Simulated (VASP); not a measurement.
# Na (Cmcm) in VASP: single point with PBEsol

Aim: the single point of Na with PBEsol.

Program: VASP 6.6.1. These are calculated values, not measurements. Logs are shortened: lines on timing, memory, paths and dates and some standing lists are left out, and cuts for length are marked.

## 1. The cell of the first run

The structure is orthorhombic, space group Cmcm (No. 63). The conventional cell has a = 3.711 Å, b = 6.471 Å, c = 6.079 Å, α = 90.00°, β = 90.00°, γ = 90.00°. Na (site symmetry m2m) has 12 Na at 3.71 to 3.73 Å within 4.9 Å.

This isn't the form of Na at room conditions, which is bcc.

## 2. Single point, PBEsol

The input, INCAR:

```
ALGO     = Fast           # electronic algorithm
EDIFF    = 1E-7           # SCF threshold, eV
ENCUT    = 520            # plane-wave cutoff, eV
GGA      = PS             # functional
ISIF     = 2              # what is computed and relaxed
ISMEAR   = 0              # smearing method
LASPH    = T              # aspherical terms in the spheres
LCHARG   = F              # write CHGCAR
LREAL    = F              # projectors in reciprocal space
LWAVE    = F              # write WAVECAR
NBANDS   = 14             # bands
NELM     = 100            # most SCF steps
PREC     = Accurate       # precision mode
SIGMA    = 0.1            # smearing width, eV
```

The input, KPOINTS:

```
k-points
0
Gamma
  14 14 8
```

The input, POSCAR:

```
Na
1.0
    1.8554696145     -3.2354361788      0.0000000000
    1.8554696145      3.2354361788      0.0000000000
    0.0000000000      0.0000000000      6.0790303230
Na
2
Direct
    0.8349406211      0.1650593789      0.7500000000
    0.1650593789      0.8349406211      0.2500000000
```

Potentials or basis: VASP PAW PBE potentials, release 64 (Na_pv).

On the command line:

```
cat potpaw_PBE.64/Na_pv/POTCAR > POTCAR
mpirun -np 1 vasp_std > vasp.out
```

OUTCAR:

```text
EDIFF = 1E-7
   ENCUT = 520
   GGA = PS
   ISIF = 2
   ISMEAR = 0
   LASPH = T
   LREAL = F
   NELM = 100
   PREC = Accurate

 ion  position               nearest neighbor table
   1  0.835  0.165  0.750-
   2  0.165  0.835  0.250-

  LATTYP: Found a base centered orthorhombic cell.
 ALAT       =     3.7109392290
 B/A-ratio  =     1.7437290018
 C/A-ratio  =     1.6381379343

  Lattice vectors:

 A1 = (   1.8554696145,  -3.2354361788,   0.0000000000)
 A2 = (   1.8554696145,   3.2354361788,   0.0000000000)
 A3 = (   0.0000000000,   0.0000000000,   6.0790303230)

Analysis of symmetry for initial positions (statically):
=====================================================================
 Subroutine PRICEL returns:
 Original cell was already a primitive cell.

 Routine SETGRP: Setting up the symmetry group for a
 base centered orthorhombic supercell.

 Subroutine GETGRP returns: Found  8 space group operations
 (whereof  4 operations were pure point group operations)
 out of a pool of  8 trial point group operations.

The static configuration has the point symmetry C_2h.
 The point group associated with its full space group is D_2h.

Analysis of symmetry for dynamics (positions and initial velocities):
=====================================================================
 Subroutine PRICEL returns:
 Original cell was already a primitive cell.

 Routine SETGRP: Setting up the symmetry group for a
 base centered orthorhombic supercell.

 Subroutine GETGRP returns: Found  8 space group operations
 (whereof  4 operations were pure point group operations)
 out of a pool of  8 trial point group operations.

The dynamic configuration has the point symmetry C_2h.
 The point group associated with its full space group is D_2h.

 Subroutine INISYM returns: Found  8 space group operations
 (whereof  4 operations are pure point group operations),
 and found     1 'primitive' translations

----------------------------------------------------------------------------------------

                                     Primitive cell

  volume of cell :      72.9879

  direct lattice vectors                    reciprocal lattice vectors
     1.855469615 -3.235436179  0.000000000     0.269473559 -0.154538669  0.000000000
     1.855469615  3.235436179  0.000000000     0.269473559  0.154538669  0.000000000
     0.000000000  0.000000000  6.079030323     0.000000000  0.000000000  0.164499920

  length of vectors
     3.729720466  3.729720466  6.079030323     0.310641592  0.310641592  0.164499920

  position of ions in fractional coordinates (direct lattice)
     0.834940621  0.165059379  0.750000000
[... 92 lines left out ...]
   EFERMI =   0.00;   METHOD = LEGACY
   ISMEAR =     0;   SIGMA  =   0.10  broadening in eV -4-tet -1-fermi 0-gaus
   EFERMI_NEDOS =   21; number of points for ismear=-14 and -15
   IALGO  =     68    algorithm
   IMIX   =      4    mixing-type and parameters
     AMIX     =   0.40;   BMIX     =  1.00
     AMIX_MAG =   1.60;   BMIX_MAG =  1.00
  volume/ion in A,a.u.               =      36.49       246.27
  Fermi-wavevector in a.u.,A,eV,Ry     =   0.944134  1.784155 12.128095  0.891390
  Thomas-Fermi vector in A             =   2.071910
   LORBIT       =      0    0 simple, 1 ext, 2 COOP (PROOUT), +10 PAW based schemes
   GGA     = PS    functional components
   LHFCALC =     F    Hartree Fock is set to
   AEXX    =    0.0000 exact exchange contribution
   IVDW    =     0    specifies the selected vdW correction
   LEPSILON=     F    determine dielectric tensor
   LRPA    =     F    only Hartree local field effects (RPA)
 non-spin polarized calculation
 RMM-DIIS sequential band-by-band and
 Gauss-broadening in eV      SIGMA  =   0.10
  energy-cutoff  :      520.00
  volume of cell :       72.99
 maximum number of plane-waves:      1982
   NGX = 13   NGY = 13   NGZ = 23

 number of electron      13.9999995 magnetization

 Free energy of the ion-electron system (eV)
  ---------------------------------------------------
  ext. energy  EPLUGINS =         0.00000000
  ---------------------------------------------------
  free energy    TOTEN  =        -2.80336269 eV

  energy without entropy =       -2.79860769  energy(sigma->0) =       -2.80098519

 E-fermi :   0.3370     XC(G=0):  -6.5422

 val. band max:        0.3342672376   @ k =   0.5000   0.2857   0.3750
 cond. band min:       0.3393430258   @ k =   0.5000   0.2143   0.3750
 fundamental gap:      0.0050757882
 Fermi energy:         0.3370006186

 k-point     1 :       0.0000    0.0000    0.0000
  band No.  band energies     occupation
      1     -24.4558      2.00000
      2     -24.4239      2.00000
      3     -24.4236      2.00000
      4     -24.4185      2.00000
      5     -24.4185      2.00000
      6     -24.4183      2.00000
      7      -2.9621      2.00000
      8       0.8971      0.00000
      9       1.3356      0.00000
     10      10.3536      0.00000
     11      10.4731      0.00000
     12      10.7513      0.00000
     13      10.8411      0.00000
     14      10.9202      0.00000
[... 377 lines left out ...]
      1     -24.4464      2.00000
      2     -24.4426      2.00000
      3     -24.4425      2.00000
      4     -24.4323      2.00000
      5     -24.4257      2.00000
      6     -24.4247      2.00000
      7      -0.8536      2.00000
      8       2.8126      0.00000
      9       2.8370      0.00000
     10       3.6926      0.00000
     11       5.2372      0.00000
     12       6.6604      0.00000
     13       7.7102      0.00000
     14       8.5895      0.00000

 [... further k-points ...]

------------------------ aborting loop because EDIFF is reached ----------------------------------------

  FORCE on cell =-STRESS in cart. coord.  units (eV):
  Direction    XX          YY          ZZ          XY          YZ          ZX
  --------------------------------------------------------------------------------------
  -------------------------------------------------------------------------------------
  Total        0.0038712     -0.0107375     -0.0004154      0.0000000      0.0000000      0.0000000
  in kB        0.0849782     -0.2357026     -0.0091179      0.0000000      0.0000000      0.0000000
  external PRESSURE =      -0.0532808 kB  Pullay stress =       0.0000000 kB

 VOLUME and BASIS-vectors are now :
 -----------------------------------------------------------------------------
  energy-cutoff  :      520.00
  volume of cell :       72.99
      direct lattice vectors                 reciprocal lattice vectors
     1.855469615 -3.235436179  0.000000000     0.269473559 -0.154538669  0.000000000
     1.855469615  3.235436179  0.000000000     0.269473559  0.154538669  0.000000000
     0.000000000  0.000000000  6.079030323     0.000000000  0.000000000  0.164499920

 POSITION                                       TOTAL-FORCE (eV/Angst)
 -----------------------------------------------------------------------------------
      1.85547     -2.16736      4.55927         0.000000      0.000289      0.000000
      1.85547      2.16736      1.51976         0.000000     -0.000289     -0.000000
 -----------------------------------------------------------------------------------
    total drift:                                0.000000      0.000000     -0.000000

  FREE ENERGIE OF THE ION-ELECTRON SYSTEM (eV)
  ---------------------------------------------------
  free  energy   TOTEN  =        -2.8033626853 eV

  energy  without entropy=       -2.7986076899  energy(sigma->0) =       -2.80098519
```

stdout:

```text
POSCAR found type information on POSCAR Na
 POSCAR found :  1 types and       2 ions
 scaLAPACK will be used
 -----------------------------------------------------------------------------
|                                                                             |
|                                                                             |
|     You enforced a specific xc type in the INCAR file but a different       |
|     I HOPE YOU KNOW WHAT YOU ARE DOING!                                     |
|                                                                             |
 -----------------------------------------------------------------------------

 LDA part: xc-table for (Slater+PW92), standard interpolation
 POSCAR, INCAR and KPOINTS ok, starting setup
 FFT: planning ... GRIDC
 FFT: planning ... GRID_SOFT
 FFT: planning ... GRID
 WAVECAR not read
 entering main loop
WARNING in EDDRMM: call to ZHEGV failed, returncode =   8  4     14
```

Run time: 7.6 min. Hardware: 1 thread of Oxide Virtual Turin-like, shared host; peak memory 0.3 GiB.

What came out:

- Free energy: -2.8034 eV
- Pressure: 0.0 GPa
- Band gap on the k mesh: zero (bands 7 and 8 overlap by 4.14 eV)

Caveat: the PAW data sets were made with another functional, which shifts forces and pressure a little.
